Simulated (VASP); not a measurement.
TaN: single point with PBEsol+U

The system is TaN.

```
Ta N
1.0
     3.05000    0.00000    0.00000
    -3.05000    5.28276    0.00000
     0.00000    0.00000    4.94000
Ta N
4 4
Direct
  0.33333 0.33333 0.00000
  0.66667 0.16667 0.50000
  0.33333 0.83333 0.00000
  0.66667 0.66667 0.50000
  0.33333 0.33333 0.38500
  0.66667 0.16667 0.88500
  0.33333 0.83333 0.38500
  0.66667 0.66667 0.88500
```

```
Program             : VASP 6.6.1
Task                : single point
Functional          : PBEsol
Potentials or basis : VASP PAW PBE potentials, release 64 (Ta_pv, N)
Cutoff              : 600 eV
k mesh              : 8 × 8 × 5
Occupations         : gaussian, width 0.05 eV
Spin                : collinear spin, ferromagnetic start
Starting moments    : [0.41, 0.41, 0.41, 0.41, 0.16, 0.16, 0.16, 0.16] μB
Fixed moment        : 6 μB
Hubbard terms       : Ta d U = 2.0 eV
```

| Property | Result |
| --- | --- |
| Pressure | 149.5 GPa |
| Largest force | 1.414 eV/Å |
| Net moment | 6.00 μB per cell |
| Site moments | Ta +0.91; N +0.13 μB |
| Valence electrons inside the program's atomic spheres | Ta 9.78; N 4.06 |

Forces in eV/Å, atoms in the order of the input:
```
Ta   0.000  0.004  1.413
Ta   0.000 -0.004  1.413
Ta   0.000  0.004  1.413
Ta   0.000 -0.004  1.413
N    0.000  0.007 -1.413
N    0.000 -0.007 -1.413
N    0.000  0.007 -1.413
N    0.000 -0.007 -1.413
```

Stress tensor (GPa, compression positive):
```
158.32   0.00   0.00
  0.00 158.11   0.00
  0.00   0.00 131.96
```

Eigenvalues of the final occupation matrices:
| site | spin | trace | eigenvalues |
| --- | --- | --- | --- |
| site 1 d | 1 | 1.93 | 0.36 0.36 0.39 0.41 0.41 |
| site 1 d | 2 | 1.09 | 0.14 0.14 0.27 0.28 0.28 |
| site 2 d | 1 | 1.93 | 0.36 0.36 0.39 0.41 0.41 |
| site 2 d | 2 | 1.09 | 0.14 0.14 0.27 0.28 0.28 |
| site 3 d | 1 | 1.93 | 0.36 0.36 0.39 0.41 0.41 |
| site 3 d | 2 | 1.09 | 0.14 0.14 0.27 0.28 0.28 |
| site 4 d | 1 | 1.93 | 0.36 0.36 0.39 0.41 0.41 |
| site 4 d | 2 | 1.09 | 0.14 0.14 0.27 0.28 0.28 |

It took 15 min on 1 thread of Intel Xeon 8259CL, with other jobs on the host, peak memory 0.57 GiB.

Caveat: the moment is held away from its start; the stress differs along the axes, from 132 to 158 GPa; the PAW data sets were made with another functional, which shifts forces and pressure a little; spin-orbit coupling is left out, which moves the levels of the heavy elements; the total moment is fixed, so each spin has its own Fermi level and the state may be an excited one. The state reached can hang on the start; a lower one may exist.
